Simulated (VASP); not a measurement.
# TePtS in VASP: further runs, part 2 of 2

VASP 6.6.1. The steps go on from the part before.

## Step 4: Relaxation of cell and atoms, LDA

This run uses another cell than the first one.

INCAR

```
SYSTEM = TePtS
  PREC = Accurate
  ENCUT = 500
  EDIFF = 1E-7
  ISMEAR = -1
  SIGMA = 0.02
  LREAL = .FALSE.
  LASPH = .TRUE.
  NELM = 120
  ALGO = Normal
  ISIF = 3
  LWAVE = .FALSE.
  LCHARG = .FALSE.
  LDIPOL = .TRUE.
  IDIPOL = 3
  DIPOL = 0.5 0.5 0.299
  IBRION = 2
  NSW = 80
  EDIFFG = -0.005
  GGA_COMPAT = .FALSE.
  NELMIN = 4
  NELMDL = -8
  LATTICE_CONSTRAINTS = .TRUE. .TRUE. .FALSE.
```

KPOINTS

```
Automatic mesh
0
G
  12 12 1
  0 0 0
```

POSCAR

```
TePtS
1.0
    3.8110006175      0.0000000000      0.0000000000
   -1.9055003088      3.3004233486      0.0000000000
    0.0000000000      0.0000000000     30.1057745008
Pt S Te
1 1 1
Direct
    0.0000000000      0.0000000000      0.3016933194
    0.3333333333      0.6666666667      0.3411207091
    0.6666666667      0.3333333333      0.2540238854
```

Potentials or basis: VASP PAW LDA potentials, release 64 (Pt, S, Te).

On the command line:

```console
$ cat potpaw_LDA.64/Pt/POTCAR potpaw_LDA.64/S/POTCAR potpaw_LDA.64/Te/POTCAR > POTCAR
$ mpirun -np 1 vasp_std > vasp.out
```

OUTCAR:

```text
SYSTEM = TePtS
   PREC = Accurate
   ENCUT = 500
   EDIFF = 1E-7
   ISMEAR = -1
   LREAL = .FALSE.
   LASPH = .TRUE.
   NELM = 120
   ISIF = 3
   IBRION = 2
   NSW = 80
   EDIFFG = -0.005
   NELMIN = 4
   NELMDL = -8

 ion  position               nearest neighbor table
   1  0.000  0.000  0.302-   2 2.50   2 2.50   2 2.50   3 2.63   3 2.63   3 2.63
   2  0.333  0.667  0.341-   1 2.50   1 2.50   1 2.50
   3  0.667  0.333  0.254-   1 2.63   1 2.63   1 2.63

  LATTYP: Found a hexagonal cell.
 ALAT       =     3.8110006175
 C/A-ratio  =     7.8997033909

  Lattice vectors:

 A1 = (   3.8110006175,   0.0000000000,   0.0000000000)
 A2 = (  -1.9055003088,   3.3004233486,   0.0000000000)
 A3 = (   0.0000000000,   0.0000000000,  30.1057745008)

Analysis of symmetry for initial positions (statically):
=====================================================================
 Subroutine PRICEL returns:
 Original cell was already a primitive cell.

 Routine SETGRP: Setting up the symmetry group for a
 hexagonal supercell.

 Subroutine GETGRP returns: Found  6 space group operations
 (whereof  6 operations were pure point group operations)
 out of a pool of 24 trial point group operations.

The static configuration has the point symmetry C_3v.

Analysis of symmetry for dynamics (positions and initial velocities):
=====================================================================
 Subroutine PRICEL returns:
 Original cell was already a primitive cell.

 Routine SETGRP: Setting up the symmetry group for a
 hexagonal supercell.

 Subroutine GETGRP returns: Found  6 space group operations
 (whereof  6 operations were pure point group operations)
 out of a pool of 24 trial point group operations.

The dynamic configuration has the point symmetry C_3v.

 Subroutine INISYM returns: Found  6 space group operations
 (whereof  6 operations are pure point group operations),
 and found     1 'primitive' translations

----------------------------------------------------------------------------------------
[... 136 lines left out ...]
  free energy    TOTEN  =       -16.62994581 eV

  energy without entropy =      -16.62994581  energy(sigma->0) =      -16.62994581

------------------------ aborting loop because EDIFF is reached ----------------------------------------

  FORCE on cell =-STRESS in cart. coord.  units (eV):
  Direction    XX          YY          ZZ          XY          YZ          ZX
  --------------------------------------------------------------------------------------
  -------------------------------------------------------------------------------------
  Total       -2.8200309     -2.8200309     -1.7443593      0.0000000      0.0000000      0.0000000
  in kB      -11.9318003    -11.9318003     -7.3805387      0.0000000      0.0000000      0.0000000
  external PRESSURE =     -10.4147131 kB  Pullay stress =       0.0000000 kB
[... 283 lines left out ...]
--------------------------------------- Ionic step        9  -------------------------------------------

 number of electron      21.9999999 magnetization

 dipolmoment           0.000000      0.000000      0.095927 electrons x Angstroem

 Free energy of the ion-electron system (eV)
  ---------------------------------------------------
  ext. energy  EPLUGINS =         0.00000000
  ---------------------------------------------------
  free energy    TOTEN  =       -16.69844493 eV

  energy without entropy =      -16.69844493  energy(sigma->0) =      -16.69844493

 E-fermi :  -3.0206     XC(G=0):  -2.3303

 val. band max:       -3.4581711407   @ k =   0.1667   0.0833   0.0000
 cond. band min:      -2.6094239489   @ k =   0.3333   0.3333   0.0000
 fundamental gap:      0.8487471918
 Fermi energy:        -3.0205723879

 k-point     1 :       0.0000    0.0000    0.0000
  band No.  band energies     occupation
      1     -17.1915      2.00000
      2     -14.9530      2.00000
      3      -8.9961      2.00000
      4      -8.9961      2.00000
      5      -8.7922      2.00000
      6      -6.7496      2.00000
      7      -6.7496      2.00000
      8      -5.2461      2.00000
      9      -3.9656      2.00000
     10      -3.5006      2.00000
     11      -3.5006      2.00000
     12      -0.4188      0.00000
     13      -0.4188      0.00000
     14       0.4781      0.00000
[... 313 lines left out ...]
      4      -9.0165      2.00000
      5      -8.5279      2.00000
      6      -7.2521      2.00000
      7      -7.0059      2.00000
      8      -6.7209      2.00000
      9      -5.6841      2.00000
     10      -4.9583      2.00000
     11      -4.5117      2.00000
     12      -2.6094      0.00000
     13      -1.2880      0.00000
     14       1.7199      0.00000
     15       3.4896      0.00000

------------------------ aborting loop because EDIFF is reached ----------------------------------------

 vacuum level on the upper side and lower side of the slab       (xc-potential included)         0.654        -0.749

  FORCE on cell =-STRESS in cart. coord.  units (eV):
  Direction    XX          YY          ZZ          XY          YZ          ZX
  --------------------------------------------------------------------------------------
  -------------------------------------------------------------------------------------
  Total       -0.0130492     -0.0130492     -0.0151557      0.0000000      0.0000000     -0.0000000
  in kB       -0.0575413     -0.0575413     -0.0668298      0.0000000      0.0000000     -0.0000000
  external PRESSURE =      -0.0606375 kB  Pullay stress =       0.0000000 kB
[... 18 lines left out ...]
  FREE ENERGIE OF THE ION-ELECTRON SYSTEM (eV)
  ---------------------------------------------------
  free  energy   TOTEN  =       -16.6984449262 eV

  energy  without entropy=      -16.6984449262  energy(sigma->0) =      -16.69844493

 reached required accuracy - stopping structural energy minimisation

 vacuum level on the upper side and lower side of the slab         2.931         1.502
```

OSZICAR:

```text
N       E                     dE             d eps       ncg     rms          rms(c)
DAV:   1     0.170852694345E+03    0.17085E+03   -0.65103E+03   570   0.980E+02
DAV:   2     0.351277597553E+01   -0.16734E+03   -0.16153E+03  1028   0.164E+02
DAV:   3    -0.173416012118E+02   -0.20854E+02   -0.20717E+02   752   0.762E+01
[... 105 lines left out ...]
DAV:   1    -0.166984494953E+02   -0.79670E-05   -0.21153E-04   612   0.112E-01    0.139E-02
DAV:   2    -0.166984457061E+02    0.37892E-05   -0.25440E-05   717   0.486E-02    0.733E-03
DAV:   3    -0.166984451048E+02    0.60127E-06   -0.29563E-06   640   0.137E-02    0.344E-03
DAV:   4    -0.166984449422E+02    0.16267E-06   -0.56251E-07   766   0.430E-03    0.164E-03
DAV:   5    -0.166984449262E+02    0.15933E-07   -0.81401E-08   544   0.234E-03
   9 F= -.16698445E+02 E0= -.16698445E+02  d E =-.337537E-05
```

Wall time 7 min (1 thread of Intel Xeon 6975P-C (Granite Rapids), shared host); peak memory 0.44 GiB.

Results:

| Item | Value |
| --- | --- |
| Free energy | -16.6984 eV |
| Relaxed cell | a = 3.733 Å, b = 3.733 Å, c = 30.106 Å, α = 90.00°, β = 90.00°, γ = 120.00° |
| Space group after relaxing (to 0.1 Å) | P3m1 (No. 156) |
| Energy gained by relaxing | 22.8 meV/atom |
| Ionic steps | 9 |
| Band gap on the k mesh | 0.85 eV (least direct gap 1.33 eV) |

Step by step:
```tsv
step	energy change (eV)	largest force (eV/Å)	pressure (GPa)	volume (Å³)
1	0.0000	0.7058	-1.04	378.67
2	0.0623	1.3799	1.77	345.10
3	-0.0675	0.1701	-0.02	364.00
4	-0.0675	0.1764	0.00	363.71
5	-0.0685	0.0108	0.01	363.35
6	-0.0685	0.0103	0.00	363.35
7	-0.0685	0.0030	-0.01	363.41
8	-0.0685	0.0030	-0.01	363.41
9	-0.0685	0.0018	-0.01	363.34
```

Final structure:
```
Pt S Te
1.0
     3.73308    0.00000    0.00000
    -1.86654    3.23294    0.00000
     0.00000    0.00000   30.10577
Pt S Te
1 1 1
Direct
  0.00000 0.00000 0.30186
  0.33333 0.66667 0.34059
  0.66667 0.33333 0.25439
```

Levels at points of the mesh, in eV from the valence-band top:
```
           k point  band 8  band 9  band 10  band 11  band 12  band 13  band 14  band 15
(0.00, 0.00, 0.00)   -1.79   -0.51    -0.04    -0.04     3.04     3.04     3.94     5.03
(0.50, 0.00, 0.00)   -2.71   -2.34    -2.02    -1.43     2.19     2.60     3.99     5.54
```

Caveat: the relaxation moved the vacuum too, so the length across it says nothing of the material; spin-orbit coupling is left out, which moves the levels of the heavy elements.

## Step 5: Relaxation of cell and atoms, r2SCAN

This run uses another cell than the first one.

POSCAR is that of step 4.

INCAR.step1

```
SYSTEM = TePtS
PREC = Accurate ; ENCUT = 550
ISMEAR = -1 ; SIGMA = 0.02
LREAL = .FALSE. ; LASPH = .TRUE.
NELM = 120 ; LDIPOL = .TRUE.
IDIPOL = 3 ; DIPOL = 0.5 0.5 0.299
GGA = PE ; ALGO = Normal
EDIFF = 1E-5 ; LWAVE = .TRUE.
LCHARG = .FALSE. ; GGA_COMPAT = .FALSE.
IBRION = 2 ; ISIF = 3
EDIFFG = -0.005 ; NELMIN = 4
NSW = 100 ; NELMDL = -8
LATTICE_CONSTRAINTS = .TRUE. .TRUE. .FALSE.
```

INCAR.step2

```
SYSTEM = TePtS
PREC = Accurate ; ENCUT = 550
EDIFF = 1E-7 ; ISMEAR = -1
SIGMA = 0.02 ; LREAL = .FALSE.
LASPH = .TRUE. ; NELM = 120
ALGO = Normal ; ISIF = 3
LWAVE = .FALSE. ; LCHARG = .FALSE.
LDIPOL = .TRUE. ; IDIPOL = 3
DIPOL = 0.5 0.5 0.299 ; METAGGA = R2SCAN
LMIXTAU = .TRUE. ; IBRION = 2
NSW = 80 ; EDIFFG = -0.005
ISTART = 1 ; GGA_COMPAT = .FALSE.
NELMIN = 4 ; LATTICE_CONSTRAINTS = .TRUE. .TRUE. .FALSE.
```

KPOINTS

```
regular mesh
0
G
  12 12 1
  0 0 0
```

Potentials or basis: VASP PAW PBE potentials, release 64 (Pt, S, Te).

On the command line:

```console
$ cat potpaw_PBE.64/Pt/POTCAR potpaw_PBE.64/S/POTCAR potpaw_PBE.64/Te/POTCAR > POTCAR
$ cp INCAR.step1 INCAR
$ mpirun -np 1 vasp_std > vasp.out
$ cp INCAR.step2 INCAR
$ mpirun -np 1 vasp_std > vasp.out
```

Run time: 1.6 h. Hardware: 1 thread of Intel Xeon 6975P-C (Granite Rapids), shared host; peak memory 0.76 GiB.

Results (log left out):

```yaml
Free_energy: -85.8996 eV
Relaxed_cell: a = 3.772 Å, b = 3.772 Å, c = 30.106 Å, α = 90.00°, β = 90.00°, γ = 120.00°
Space_group_after_relaxing_to_0.1_Å: P3m1 (No. 156)
Energy_gained_by_relaxing: 3.6 meV/atom
Ionic_steps: 10
Band_gap_on_the_k_mesh: 1.09 eV (least direct gap 1.57 eV)
```

Step by step:
```csv
step,energy change (eV),largest force (eV/Å),pressure (GPa),volume (Å³)
1,0.0000,0.2547,-0.38,378.67
2,0.0070,0.5094,0.58,365.28
3,-0.0100,0.0862,0.02,372.75
4,-0.0100,0.0891,0.03,372.64
5,-0.0105,0.0609,0.02,372.23
6,-0.0108,0.0616,0.00,371.50
7,-0.0109,0.0132,-0.02,371.18
8,-0.0109,0.0068,-0.01,371.22
9,-0.0109,0.0131,0.02,370.69
10,-0.0109,0.0011,0.00,371.01
```

Final structure:
```
CELL_PARAMETERS angstrom
3.77228 0.00000 0.00000
-1.88614 3.26689 0.00000
0.00000 0.00000 30.10577
ATOMIC_POSITIONS crystal
Pt 0.00000 0.00000 0.30153
S 0.33333 0.66667 0.34146
Te 0.66667 0.33333 0.25384
```

Levels at points of the mesh, in eV from the valence-band top:
```tsv
k point	band 7	band 8	band 9	band 10	band 11	band 12	band 13	band 14	band 15
(0.00, 0.00, 0.00)	-3.24	-1.76	-0.44	-0.02	-0.02	3.14	3.14	4.53	5.24
(0.50, 0.00, 0.00)	-2.79	-2.67	-2.32	-1.95	-1.39	2.36	2.72	4.39	6.24
```

Caveat: the relaxation moved the vacuum too, so the length across it says nothing of the material; the PAW data sets were made with another functional, which shifts forces and pressure a little; spin-orbit coupling is left out, which moves the levels of the heavy elements.

## Step 6: Single point, r2SCAN0

This run uses another cell than the first one.

POSCAR

```
TePtS
1.0
    3.7733890957      0.0000000000      0.0000000000
   -1.8866945479      3.2678508152      0.0000000000
    0.0000000000      0.0000000000     30.1057745008
Pt S Te
1 1 1
Direct
    0.0000000000      0.0000000000      0.3015163018
    0.3333333333      0.6666666667      0.3415035443
    0.6666666667      0.3333333333      0.2538180678
```

INCAR.step1

```
SYSTEM = TePtS
PREC = Accurate
ENCUT = 520
EDIFF = 1E-5
ISMEAR = 0
SIGMA = 0.01
LREAL = .FALSE.
LASPH = .TRUE.
NELM = 80
ALGO = Normal
ISIF = 2
LWAVE = .TRUE.
LDIPOL = .TRUE.
IDIPOL = 3
DIPOL = 0.5 0.5 0.299
GGA = PE
NBANDS = 18
```

INCAR.step2

```
SYSTEM = TePtS
PREC = Accurate
ENCUT = 520
EDIFF = 1E-6
ISMEAR = 0
SIGMA = 0.01
LREAL = .FALSE.
LASPH = .TRUE.
NELM = 80
ALGO = Normal
ISIF = 2
LWAVE = .FALSE.
LCHARG = .TRUE.
LDIPOL = .TRUE.
IDIPOL = 3
DIPOL = 0.5 0.5 0.299
METAGGA = R2SCAN
LHFCALC = .TRUE.
AEXX = 0.25
LMIXTAU = .TRUE.
PRECFOCK = Normal
LELF = .TRUE.
LVHAR = .TRUE.
LVACPOTAV = .TRUE.
ISTART = 1
NBANDS = 18
```

KPOINTS

```
Automatic mesh
0
G
  6 6 1
  0 0 0
```

Potentials or basis: VASP PAW PBE potentials, release 64 (Pt, S, Te).

On the command line:

```console
$ cat potpaw_PBE.64/Pt/POTCAR potpaw_PBE.64/S/POTCAR potpaw_PBE.64/Te/POTCAR > POTCAR
$ cp INCAR.step1 INCAR
$ mpirun -np 1 vasp_std > vasp.out
$ cp INCAR.step2 INCAR
$ mpirun -np 1 vasp_std > vasp.out
```

Run time: 1.5 h. Hardware: 1 thread of Intel Xeon Platinum 8259CL at 2.50GHz (Skylake/Cascade Lake), shared host; peak memory 0.58 GiB.

The run converged. Its results:

```yaml
Free_energy: -73.0686 eV
Largest_force: 0.448 eV/Å
Band_gap_on_the_k_mesh: 2.25 eV (least direct gap 2.96 eV)
```

Forces on the atoms (eV/Å):
```
Pt   0.000  0.000 -0.094
S    0.000  0.000 -0.354
Te   0.000  0.000  0.448
```

Levels at points of the mesh, in eV from the valence-band top:
```tsv
k point	band 7	band 8	band 9	band 10	band 11	band 12	band 13	band 14	band 15	band 16
(0.00, 0.00, 0.00)	-4.06	-2.25	-0.57	0.00	0.00	4.40	4.40	5.40	5.87	6.49
(0.50, 0.00, 0.00)	-3.65	-3.41	-2.85	-2.18	-1.63	3.64	4.01	5.72	7.50	8.69
```

Caveat: the PAW data sets were made with another functional, which shifts forces and pressure a little; spin-orbit coupling is left out, which moves the levels of the heavy elements.

## Step 7: The runs side by side

| task | level | potentials or basis | cell | k mesh | cutoff (eV) | smearing | grid for exact exchange (PRECFOCK) | share of exact exchange | gap on the mesh (eV) | relaxed volume (Å³/atom) |
| --- | --- | --- | --- | --- | --- | --- | --- | --- | --- | --- |
| relaxation of cell and atoms | PBE | VASP PAW PBE potentials, release 64 (Pt, S, Te) | relaxed from a = 3.880, b = 3.880, c = 18.000 Å, angles 90.0, 90.0, 120.0°, 3 atoms, atomic positions A | 12 × 12 × 1 | 500 | fermi-dirac 0.02 eV | - | - | 0.91 | 75.28 |
| relaxation of cell and atoms | PBEsol | VASP PAW PBE potentials, release 64 (Pt, S, Te) | relaxed from a = 3.811, b = 3.811, c = 30.106 Å, angles 90.0, 90.0, 120.0°, 3 atoms, atomic positions B | 12 × 12 × 1 | 500 | fermi-dirac 0.02 eV | - | - | 0.87 | 122.68 |
| relaxation of cell and atoms | LDA | VASP PAW LDA potentials, release 64 (Pt, S, Te) | relaxed from a = 3.811, b = 3.811, c = 30.106 Å, angles 90.0, 90.0, 120.0°, 3 atoms, atomic positions B | 12 × 12 × 1 | 500 | fermi-dirac 0.02 eV | - | - | 0.85 | 121.11 |
| relaxation of cell and atoms | r2SCAN | VASP PAW PBE potentials, release 64 (Pt, S, Te) | relaxed from a = 3.811, b = 3.811, c = 30.106 Å, angles 90.0, 90.0, 120.0°, 3 atoms, atomic positions B | 12 × 12 × 1 | 550 | fermi-dirac 0.02 eV | - | - | 1.09 | 123.67 |
| single point | r2SCAN0 | VASP PAW PBE potentials, release 64 (Pt, S, Te) | a = 3.773, b = 3.773, c = 30.106 Å, angles 90.0, 90.0, 120.0°, 3 atoms, atomic positions C | 6 × 6 × 1 | 520 | gaussian 0.01 eV | Normal | 0.25 | 2.25 | - |

Alike in all rows: no spin polarisation.

Caveats: spin-orbit coupling is left out, which moves the levels of the heavy elements; the relaxation moved the vacuum too, so the length across it says nothing of the material (at least some runs); the PAW data sets were made with another functional, which shifts forces and pressure a little (at least some runs).

Total energies depend on the potentials used, so only differences within one code and one set of settings carry meaning.
